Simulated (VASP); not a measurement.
Here is a VASP 6.6.1 calculation.

Contents of INCAR:

```
SYSTEM = TaAg2F6
ALGO     = Normal         ! electronic algorithm
EDIFF    = 1E-6           ! SCF threshold, eV
ENCUT    = 700            ! plane-wave cutoff, eV
GGA      = PE             ! functional
GGA_COMPAT= .False.      
ISIF     = 2              ! what is computed and relaxed
ISMEAR   = 0              ! smearing method
ISPIN    = 2              ! spin polarisation
LASPH    = .True.         ! aspherical terms in the spheres
LCHARG   = .False.        ! write CHGCAR
LMAXMIX  = 4              ! l up to which the mixer works
LORBIT   = 11             ! projections on sites
LREAL    = .False.        ! projectors in reciprocal space
LWAVE    = .False.        ! write WAVECAR
MAGMOM   = 1 1 1 0 0 0 0 0 0 ! initial moments
NBANDS   = 60             ! bands
NELM     = 200            ! most SCF steps
PREC     = Accurate       ! precision mode
SIGMA    = 0.1            ! smearing width, eV
```

KPOINTS

```
k-points
0
Gamma
  4 4 4
  0 0 0
```

File POSCAR:

```
TaAg2F6
1.0
    0.0000000000      4.3395635580      4.3395635580
    4.3395635580      0.0000000000      4.3395635580
    4.3395635580      4.3395635580      0.0000000000
Ta Ag F
1 2 6
Direct
    0.0000000000      0.0000000000      0.0000000000
    0.2500000000      0.2500000000      0.2500000000
    0.7500000000      0.7500000000      0.7500000000
    0.7778777367      0.2221222633      0.2221222633
    0.2221222633      0.7778777367      0.7778777367
    0.2221222633      0.7778777367      0.2221222633
    0.7778777367      0.2221222633      0.7778777367
    0.2221222633      0.2221222633      0.7778777367
    0.7778777367      0.7778777367      0.2221222633
```

Potentials or basis: VASP PAW PBE potentials, release 64 (Ta_sv_GW, Ag_sv_GW, F).

Run with:

```console
$ cat potpaw_PBE.64/Ta_sv_GW/POTCAR potpaw_PBE.64/Ag_sv_GW/POTCAR potpaw_PBE.64/F/POTCAR > POTCAR
$ mpirun -np 1 vasp_std > vasp.out
```

Predict the net moment.

0.00 μB per cell.

Predict the largest force.

0.094 eV/Å.

What does it give for the pressure?

0.3 GPa.

Forces on the atoms (eV/Å):
```
Ta   0.000  0.000  0.000
Ag   0.000  0.000  0.000
Ag   0.000  0.000  0.000
F    0.094  0.000  0.000
F   -0.094  0.000  0.000
F    0.000  0.094  0.000
F    0.000 -0.094  0.000
F    0.000  0.000  0.094
F    0.000  0.000 -0.094
```

Caveat: the cell differs from its parent crystal (atoms taken out).

Timing: the PBE single point behind this (9 atoms in its input) took 8 min (wall time) on one MPI rank of Intel Xeon Platinum 8559C (Emerald Rapids). The host was shared with other jobs, which can slow a run.
